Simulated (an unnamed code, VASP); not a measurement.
## One calculation of ZrSn2S3, two programs

INCAR

```
SYSTEM = ZrSn2S3
PREC     = Accurate       ! precision mode
ENCUT    = 520            ! plane-wave cutoff, eV
EDIFF    = 1E-6           ! SCF threshold, eV
ISMEAR   = 0              ! smearing method
SIGMA    = 0.1            ! smearing width, eV
LREAL    = .False.        ! projectors in reciprocal space
LASPH    = .True.         ! aspherical terms in the spheres
NELM     = 80             ! most SCF steps
ALGO     = Normal         ! electronic algorithm
ISIF     = 2              ! what is computed and relaxed
LWAVE    = .False.        ! write WAVECAR
LCHARG   = .True.         ! write CHGCAR
GGA      = PE             ! functional
LELF     = .True.         ! ELF
LVHAR    = .True.       
NBANDS   = 38             ! bands
```

The input KPOINTS:

```
Automatic mesh
0
Gamma
  4 4 4
  0 0 0
```

The input POSCAR:

```
ZrSn2S3
1.0
   -3.2145101700      3.2145101700      7.0042789800
    3.2145101700     -3.2145101700      7.0042789800
    3.2145101700      3.2145101700     -7.0042789800
Zr Sn S
1 2 3
Direct
    0.5000000000      0.5000000000      0.0000000000
    0.7500000000      0.2500000000      0.5000000000
    0.2500000000      0.7500000000      0.5000000000
    0.1884008200      0.1884008200      0.0000000000
    0.8115991800      0.8115991800      0.0000000000
    0.0000000000      0.0000000000      0.0000000000
```

Input for the unnamed code:

```yaml
crystal:
  lattice:
    - [-3.21451017, 3.21451017, 7.00427898]
    - [3.21451017, -3.21451017, 7.00427898]
    - [3.21451017, 3.21451017, -7.00427898]
  atoms:
    - { symbol: Zr, position: [0.5, 0.5, 0.0] }
    - { symbol: Sn, position: [0.75, 0.25, 0.5] }
    - { symbol: Sn, position: [0.25, 0.75, 0.5] }
    - { symbol: S, position: [0.18840082, 0.18840082, 0.0] }
    - { symbol: S, position: [0.81159918, 0.81159918, 0.0] }
    - { symbol: S, position: [0.0, 0.0, 0.0] }
basis:
  ecutwfc: 420
kpoints:
  mp_grid: { grid: [4, 4, 4] }
hamiltonian:
  xc: pbe
scf:
  occupations: { method: gaussian, width: 0.1 }
  lower_state_search: "off"
output:
  forces: true
  stress: true
  eigenvalues: true
```

Alike in both runs: task single point; functional PBE; k mesh 4 × 4 × 4; occupations gaussian, width 0.1 eV; no spin polarisation.

|  | VASP | unnamed code |
| --- | --- | --- |
| version | VASP 6.6.1 | unnamed code |
| potentials or method | VASP PAW PBE potentials, release 64 (Zr_sv, Sn_d, S) | scalar-relativistic, plane waves, PAW |
| plane-wave cutoff (eV) | 520 | 420 |
| valence electrons in the cell | 58 | 58 |

```csv
,VASP,unnamed code,unnamed code less VASP
gap on the k mesh at the Fermi level (eV),none,none,-
pressure (GPa),-7.3,-7.3,+0.03
"traceless stress, the component that is largest in VASP (GPa)",0.70,0.71,+0.012
```

A gap of «none» marks a metal or a gap that the smearing closes.

Run times:

- unnamed code: 7.2 s of wall time on 1 thread of an Intel Xeon Platinum 8375C (Ice Lake), started by `dft run input.yaml --threads 1 --pin off --max-ram 2560MiB --backend cpu --events-out ev --progress --plain --runs-dir out`.

Each run was timed once on a host shared with other jobs, which can slow it. A time includes anything else that the run computed. The unnamed code was a development build.
